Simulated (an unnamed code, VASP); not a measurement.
# Two plane-wave programs on MgO

```xyz
12
Lattice="5.5231 0.0000 0.0000 0.0000 5.5231 0.0000 0.0000 0.0000 5.5231" Properties=species:S:1:pos:R:3 pbc="T T T"
Mg    1.3808   -0.0288    2.7615
Mg    0.0000    2.7903    1.3808
Mg    2.7615    4.1423    0.0000
Mg    4.1423   -0.0288    2.7615
Mg    0.0000    2.7903    4.1423
Mg    2.7615    1.3808    0.0000
O     1.3808    2.7839    0.0000
O     2.7615   -0.0224    1.3808
O     0.0000    4.1423    2.7615
O     4.1423    2.7839    0.0000
O     2.7615   -0.0224    4.1423
O     0.0000    1.3808    2.7615
```

Change from the starting cell: mode 14 frozen in at -0.029 Å and mode 24 at +0.000 Å (largest displacements).

Alike in both runs: task single point; functional LDA; k mesh 4 × 4 × 4; occupations gaussian, width 0.05 eV; no spin polarisation.

|  | VASP | unnamed code |
| --- | --- | --- |
| version | VASP 6.6.1 | unnamed code |
| potentials or method | VASP PAW LDA potentials, release 64 (Mg, O), cutoff 520 eV | scalar-relativistic, plane waves, PAW |
| valence electrons in the cell | 48 | 96 |

|  | VASP | unnamed code | unnamed code less VASP |
| --- | --- | --- | --- |
| gap on the k mesh at the Fermi level (eV) | 2.85 | 2.86 | +0.009 |
| least direct gap on the mesh (eV) | 2.86 | 2.86 | +0.009 |
| pressure (GPa) | -0.7 | 0.0 | +0.73 |
| rms of the force components (eV/Å) | 0.137 | 0.134 | -0.0033 |

LDA's correlation is that of Perdew and Zunger in VASP and of Perdew and Wang (1992) in the unnamed code. Atom by atom the forces differ by 0.003 eV/Å (rms over components). VASP's potentials hold 48 valence electrons a cell and the unnamed code's 96, so a difference there can come from the potentials and not from the codes.

Time and hardware:

- unnamed code: 6.1 s of wall time on 4 threads of an Arm Neoverse V1, started by `dft run input.yaml --threads 4 --pin off --max-ram 8192MiB --backend cpu --events-out ev --progress --plain --runs-dir out`.

Each run was timed once on a host shared with other jobs, which can slow it. A run may also have computed things that aren't shown. The unnamed code was a development build. These times show the scale of the cost.
